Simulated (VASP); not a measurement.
# ScIn2Se2 (P4mm) in VASP: single point with PBE

Aim: the single point of ScIn2Se2 with PBE.

Everything below comes from runs of VASP 6.6.1. Logs are shortened: lines on timing, memory, paths and dates and some standing lists are left out, and cuts for length are marked.

## Step 1: The cell of the first run

It takes space group P4mm (No. 99, tetragonal). Conventional cell: a = 4.047 Å, b = 4.047 Å, c = 8.325 Å, α = 90.00°, β = 90.00°, γ = 90.00°. Sc (site symmetry 4mm) has 5 Se at 2.48 to 2.88 Å within 3.3 Å. Within 3.8 Å of In (site symmetry 2mm) lie 4 In at 2.86 Å and 4 Se at 3.05 to 3.79 Å. Se (site symmetry 4mm) has 1 Sc at 2.48 Å and 4 In at 3.05 Å within 3.3 Å. Se (site symmetry 4mm) has 4 Sc at 2.88 Å and 4 In at 3.79 Å within 3.8 Å.

The cell was generated, and may not be a known phase.

## Step 2: Single point, PBE

Input file INCAR:

```
SYSTEM = ScIn2Se2
ALGO = Normal ; EDIFF = 1E-6
ENCUT = 500 ; GGA = PE
GGA_COMPAT = .FALSE. ; ISIF = 2
ISMEAR = 0 ; LASPH = .TRUE.
LCHARG = .FALSE. ; LREAL = .FALSE.
LWAVE = .FALSE. ; NBANDS = 32
NELM = 120 ; PREC = Accurate
SIGMA = 0.2
```

Input file KPOINTS:

```
k-points
0
G
  4 4 3
  0 0 0
```

Input file POSCAR:

```
ScIn2Se2
1.0
    4.0468296507      0.0000000000      0.0000000000
    0.0000000000      4.0468296507      0.0000000000
    0.0000000000      0.0000000000      8.3249258677
Sc In Se
1 2 2
Direct
    0.0000000000      0.0000000000     -0.0102655605
    0.5000000000      0.0000000000      0.5617581341
    0.0000000000      0.5000000000      0.5617581341
    0.0000000000      0.0000000000      0.2875471712
    0.5000000000      0.5000000000      0.9466939011
```

Potentials or basis: VASP PAW PBE potentials, release 64 (Sc_sv, In_d, Se).

Started as:

```console
$ cat potpaw_PBE.64/Sc_sv/POTCAR potpaw_PBE.64/In_d/POTCAR potpaw_PBE.64/Se/POTCAR > POTCAR
$ mpirun -np 1 vasp_std > vasp.out
```

OUTCAR:

```text
SYSTEM = ScIn2Se2
   EDIFF = 1E-6
   ENCUT = 500
   GGA = PE
   ISIF = 2
   ISMEAR = 0
   LASPH = .TRUE.
   LREAL = .FALSE.
   NELM = 120
   PREC = Accurate

 ion  position               nearest neighbor table
   1  0.000  0.000  0.990-   4 2.48   5 2.88   5 2.88   5 2.88   5 2.88
   2  0.500  0.000  0.562-   3 2.86   3 2.86   3 2.86   3 2.86   4 3.05   4 3.05
   3  0.000  0.500  0.562-   2 2.86   2 2.86   2 2.86   2 2.86   4 3.05   4 3.05
   4  0.000  0.000  0.288-   1 2.48   2 3.05   3 3.05   3 3.05   2 3.05
   5  0.500  0.500  0.947-   1 2.88   1 2.88   1 2.88   1 2.88

  LATTYP: Found a simple tetragonal cell.
 ALAT       =     4.0468296507
 C/A-ratio  =     2.0571475911

  Lattice vectors:

 A1 = (   4.0468296507,   0.0000000000,   0.0000000000)
 A2 = (   0.0000000000,   4.0468296507,   0.0000000000)
 A3 = (   0.0000000000,   0.0000000000,   8.3249258677)

Analysis of symmetry for initial positions (statically):
=====================================================================
 Subroutine PRICEL returns:
 Original cell was already a primitive cell.

 Routine SETGRP: Setting up the symmetry group for a
 simple tetragonal supercell.

 Subroutine GETGRP returns: Found  8 space group operations
 (whereof  8 operations were pure point group operations)
 out of a pool of 16 trial point group operations.

The static configuration has the point symmetry C_4v.

Analysis of symmetry for dynamics (positions and initial velocities):
=====================================================================
 Subroutine PRICEL returns:
 Original cell was already a primitive cell.

 Routine SETGRP: Setting up the symmetry group for a
 simple tetragonal supercell.

 Subroutine GETGRP returns: Found  8 space group operations
 (whereof  8 operations were pure point group operations)
 out of a pool of 16 trial point group operations.

The dynamic configuration has the point symmetry C_4v.

 Subroutine INISYM returns: Found  8 space group operations
 (whereof  8 operations are pure point group operations),
 and found     1 'primitive' translations

----------------------------------------------------------------------------------------

                                     Primitive cell

  volume of cell :     136.3359

  direct lattice vectors                    reciprocal lattice vectors
     4.046829651  0.000000000  0.000000000     0.247107016  0.000000000  0.000000000
     0.000000000  4.046829651  0.000000000     0.000000000  0.247107016  0.000000000
     0.000000000  0.000000000  8.324925868     0.000000000  0.000000000  0.120121190

  length of vectors
     4.046829651  4.046829651  8.324925868     0.247107016  0.247107016  0.120121190

  position of ions in fractional coordinates (direct lattice)
     0.000000000  0.000000000  0.989734439
     0.500000000  0.000000000  0.561758134
     0.000000000  0.500000000  0.561758134
     0.000000000  0.000000000  0.287547171
     0.500000000  0.500000000  0.946693901

  ion indices of the primitive-cell ions
   primitive index   ion index
                 1           1
                 2           2
                 3           3
                 4           4
                 5           5

----------------------------------------------------------------------------------------

 KPOINTS: k-points

Automatic generation of k-mesh.
 Grid dimensions read from file:
 generate k-points for:    4    4    3

 Generating k-lattice:

  Cartesian coordinates                     Fractional coordinates (reciprocal lattice)
     0.061776754  0.000000000  0.000000000     0.250000000  0.000000000  0.000000000
     0.000000000  0.061776754  0.000000000     0.000000000  0.250000000  0.000000000
     0.000000000  0.000000000  0.040040397     0.000000000  0.000000000  0.333333333

  Length of vectors
     0.061776754  0.061776754  0.040040397

  Shift w.r.t. Gamma in fractional coordinates (k-lattice)
     0.000000000  0.000000000  0.000000000

 Subroutine IBZKPT returns following result:
 ===========================================

 Found     12 irreducible k-points:

 Following reciprocal coordinates:
            Coordinates               Weight
  0.000000  0.000000  0.000000      1.000000
  0.250000  0.000000  0.000000      4.000000
  0.500000  0.000000  0.000000      2.000000
  0.250000  0.250000  0.000000      4.000000
  0.500000  0.250000  0.000000      4.000000
  0.500000  0.500000  0.000000      1.000000
  0.000000  0.000000  0.333333      2.000000
  0.250000  0.000000  0.333333      8.000000
  0.500000  0.000000  0.333333      4.000000
  0.250000  0.250000  0.333333      8.000000
  0.500000  0.250000  0.333333      8.000000
  0.500000  0.500000  0.333333      2.000000
   k-points           NKPTS =     12   k-points in BZ     NKDIM =     12   number of bands    NBANDS=     32
   number of dos      NEDOS =    301   number of ions     NIONS =      5
   total plane-waves  NPLWV =  57600
   dimension x,y,z NGX =    30 NGY =   30 NGZ =   64
   dimension x,y,z NGXF=    60 NGYF=   60 NGZF=  128
   ions per type =               1   2   2
   NGX,Y,Z   is equivalent  to a cutoff of  12.32, 12.32, 12.78 a.u.
   NGXF,Y,Z  is equivalent  to a cutoff of  24.65, 24.65, 25.56 a.u.
 SYSTEM =  ScIn2Se2
   PREC   = accura    normal or accurate (medium, high low for compatibility)
   ISTART =      0    job   : 0-new  1-cont  2-samecut
   ICHARG =      2    charge: 1-file 2-atom 10-const
   ISPIN  =      1    spin polarized calculation?
   LNONCOLLINEAR =      F non collinear calculations
   LSORBIT =      F    spin-orbit coupling
   LASPH  =      T    aspherical Exc in radial PAW
   ENCUT  =  500.0 eV  36.75 Ry    6.06 a.u.   7.38  7.38 15.18*2*pi/ulx,y,z
   NELM   =    120;   NELMIN=  2; NELMDL= -5     # of ELM steps
   EDIFF  = 0.1E-05   stopping-criterion for ELM
   LREAL  =      F    real-space projection
   EDIFFG = 0.1E-04   stopping-criterion for IOM
   NSW    =      0    number of steps for IOM
   IBRION =     -1    ionic relax: 0-MD 1-quasi-New 2-CG
   NFREE  =      0    steps in history (QN), initial steepest desc. (CG)
   ISIF   =      2    stress and relaxation
   ISYM   =      2    0-nonsym 1-usesym 2-fastsym
   POTIM  = 0.5000    time-step for ionic-motion
   TEBEG  =    0.0;   TEEND  =   0.0 temperature during run
   PSTRESS=    0.0 pullay stress
   NELECT =      49.0000    total number of electrons
   NUPDOWN=      -1.0000    fix difference up-down
   EMIN   =  10.00;   EMAX   =-10.00  energy-range for DOS
   EFERMI =   0.00;   METHOD = LEGACY
   ISMEAR =     0;   SIGMA  =   0.20  broadening in eV -4-tet -1-fermi 0-gaus
   EFERMI_NEDOS =   21; number of points for ismear=-14 and -15
   IALGO  =     38    algorithm
   IMIX   =      4    mixing-type and parameters
     AMIX     =   0.40;   BMIX     =  1.00
     AMIX_MAG =   1.60;   BMIX_MAG =  1.00
  volume/ion in A,a.u.               =      27.27       184.01
  Fermi-wavevector in a.u.,A,eV,Ry     =   1.163957  2.199559 18.433104  1.354795
  Thomas-Fermi vector in A             =   2.300500
   LORBIT       =      0    0 simple, 1 ext, 2 COOP (PROOUT), +10 PAW based schemes
   GGA     = PE    functional components
   LHFCALC =     F    Hartree Fock is set to
   AEXX    =    0.0000 exact exchange contribution
   IVDW    =     0    specifies the selected vdW correction
   LEPSILON=     F    determine dielectric tensor
   LRPA    =     F    only Hartree local field effects (RPA)
 non-spin polarized calculation
 Gauss-broadening in eV      SIGMA  =   0.20
  energy-cutoff  :      500.00
  volume of cell :      136.34
 maximum number of plane-waves:      3503
 NGX is ok and might be reduce to    30

 number of electron      48.9999994 magnetization

 Free energy of the ion-electron system (eV)
  ---------------------------------------------------
  ext. energy  EPLUGINS =         0.00000000
  ---------------------------------------------------
  free energy    TOTEN  =       -21.39240947 eV

  energy without entropy =      -21.35826970  energy(sigma->0) =      -21.37533958

 E-fermi :   4.6383     XC(G=0):  -9.3210

 val. band max:        4.5866102582   @ k =   0.5000   0.2500   0.0000
 cond. band min:       4.7081618770   @ k =   0.5000   0.2500   0.0000
 fundamental gap:      0.1215516188
 Fermi energy:         4.6382852484

 k-point     1 :       0.0000    0.0000    0.0000
  band No.  band energies     occupation
      1     -46.0322      2.00000
      2     -24.6365      2.00000
      3     -24.6345      2.00000
      4     -24.6345      2.00000
      5     -10.8933      2.00000
      6     -10.6215      2.00000
[... 24 lines left out ...]
     31       6.7939      0.00000
     32       6.7939      0.00000

 k-point     2 :       0.2500    0.0000    0.0000
  band No.  band energies     occupation
      1     -46.0316      2.00000
      2     -24.6474      2.00000
      3     -24.6355      2.00000
      4     -24.6327      2.00000
      5     -10.7159      2.00000
      6     -10.4827      2.00000
[... 24 lines left out ...]
     31       7.0795      0.00000
     32       8.4909      0.00000

 k-point     3 :       0.5000    0.0000    0.0000
  band No.  band energies     occupation
      1     -46.0311      2.00000
      2     -24.6602      2.00000
      3     -24.6345      2.00000
      4     -24.6310      2.00000
      5     -10.2492      2.00000
      6     -10.2470      2.00000
[... 24 lines left out ...]
     31       7.9275      0.00000
     32       8.4840      0.00000

 k-point     4 :       0.2500    0.2500    0.0000
  band No.  band energies     occupation
      1     -46.0311      2.00000
      2     -24.6457      2.00000
      3     -24.6445      2.00000
      4     -24.6345      2.00000
      5     -10.6980      2.00000
      6     -10.3887      2.00000
[... 234 lines left out ...]
     31       7.8080      0.00000
     32       8.1156      0.00000

 k-point    11 :       0.5000    0.2500    0.3333
  band No.  band energies     occupation
      1     -46.0305      2.00000
      2     -24.6574      2.00000
      3     -24.6428      2.00000
      4     -24.6336      2.00000
      5     -10.4970      2.00000
      6     -10.4951      2.00000
[... 24 lines left out ...]
     31       7.0383      0.00000
     32       8.1568      0.00000

 k-point    12 :       0.5000    0.5000    0.3333
  band No.  band energies     occupation
      1     -46.0299      2.00000
      2     -24.6546      2.00000
      3     -24.6546      2.00000
      4     -24.6327      2.00000
      5     -10.6146      2.00000
      6     -10.6146      2.00000
[... 24 lines left out ...]
     31       6.5673      0.00000
     32       7.2334      0.00000

------------------------ aborting loop because EDIFF is reached ----------------------------------------

  FORCE on cell =-STRESS in cart. coord.  units (eV):
  Direction    XX          YY          ZZ          XY          YZ          ZX
  --------------------------------------------------------------------------------------
  -------------------------------------------------------------------------------------
  Total        0.0619702      0.0619702      0.3541927      0.0000000      0.0000000      0.0000000
  in kB        0.7282542      0.7282542      4.1623636      0.0000000      0.0000000      0.0000000
  external PRESSURE =       1.8729573 kB  Pullay stress =       0.0000000 kB

 VOLUME and BASIS-vectors are now :
 -----------------------------------------------------------------------------
  energy-cutoff  :      500.00
  volume of cell :      136.34
      direct lattice vectors                 reciprocal lattice vectors
     4.046829651  0.000000000  0.000000000     0.247107016  0.000000000  0.000000000
     0.000000000  4.046829651  0.000000000     0.000000000  0.247107016  0.000000000
     0.000000000  0.000000000  8.324925868     0.000000000  0.000000000  0.120121190

 POSITION                                       TOTAL-FORCE (eV/Angst)
 -----------------------------------------------------------------------------------
      0.00000      0.00000      8.23947        -0.000000     -0.000000     -0.036853
      2.02341      0.00000      4.67659        -0.000000      0.000000      0.009806
      0.00000      2.02341      4.67659        -0.000000      0.000000      0.009806
      0.00000      0.00000      2.39381         0.000000     -0.000000      0.038193
      2.02341      2.02341      7.88116        -0.000000      0.000000     -0.020952
 -----------------------------------------------------------------------------------
    total drift:                                0.000000     -0.000000      0.000915

  FREE ENERGIE OF THE ION-ELECTRON SYSTEM (eV)
  ---------------------------------------------------
  free  energy   TOTEN  =       -21.3924094686 eV

  energy  without entropy=      -21.3582696966  energy(sigma->0) =      -21.37533958
```

Wall time 45 s (1 thread of Intel Xeon (Emerald Rapids), shared host); peak memory 0.24 GiB.

Results:

* Free energy: -21.3924 eV
* Pressure: 0.2 GPa
* Largest force: 0.038 eV/Å
* Band gap on the k mesh: zero (an odd number of electrons rules out a gap without spin polarisation)

Forces in eV/Å, atoms in the order of the input:
```
Sc   0.000  0.000 -0.037
In   0.000  0.000  0.010
In   0.000  0.000  0.010
Se   0.000  0.000  0.038
Se   0.000  0.000 -0.021
```

Stress tensor (GPa, compression positive):
```
0.07 0.00 0.00
0.00 0.07 0.00
0.00 0.00 0.42
```

Caveat: the k points lie up to 0.39 Å⁻¹ apart, too coarse for converged energies and pressures of a metal; spin-orbit coupling is left out, which moves the levels of the heavy elements.

The gap in the log of VASP goes by the Fermi energy; the results here count the filled bands.